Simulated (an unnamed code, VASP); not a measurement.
## HC4 in VASP and in the unnamed code

```
C H
1.0
     4.93140    0.00000    0.00000
    -2.46570    4.27072    0.00000
     0.00000    0.00000   18.00000
C H
8 2
Direct
  0.16667 0.33333 0.22222
  0.16667 0.83333 0.22222
  0.66667 0.33333 0.22222
  0.66667 0.83333 0.22222
  0.33333 0.16667 0.22222
  0.33333 0.66667 0.22222
  0.83333 0.16667 0.22222
  0.83333 0.66667 0.22222
  0.15682 0.15682 0.42222
  0.34318 0.34318 0.42222
```

Alike in both runs: task single point; functional PBE; dispersion D3(BJ); k mesh 6 × 6 × 1; occupations gaussian, width 0.1 eV; no spin polarisation.

```csv
,VASP,unnamed code
version,VASP 6.6.1,unnamed code
potentials or method,"VASP PAW PBE potentials, release 64 (C, H)","scalar-relativistic, plane waves, PAW"
plane-wave cutoff (eV),520,420
valence electrons in the cell,34,34
```

|  | VASP | unnamed code | unnamed code less VASP |
| --- | --- | --- | --- |
| gap on the k mesh at the Fermi level (eV) | none | none | - |
| rms of the force components (eV/Å) | 0.889 | 0.889 | 0.0000 |

Atom by atom the forces differ by 0.000 eV/Å (rms over components). A gap of «none» marks a metal or a gap that the smearing closes. The unnamed code's warnings: structure snapped to symmetry.

Run times:

|  | VASP | unnamed code |
| --- | --- | --- |
| wall time | not given | 10 s |
| run on | 1 core | 1 thread |
| processor | Intel Xeon 6975P-C (Granite Rapids) | Arm Neoverse V2 |
| launch command | `mpirun -np 1 vasp_std > vasp.out` | `dft run input.yaml --threads 1 --pin off --max-ram 3072MiB --backend cpu --events-out ev --progress --plain --runs-dir out` |

Each time is that of a single run on a host shared with other jobs, which can slow it. A time includes anything else that the run computed. The unnamed code was a development build. These times show the scale of the cost.
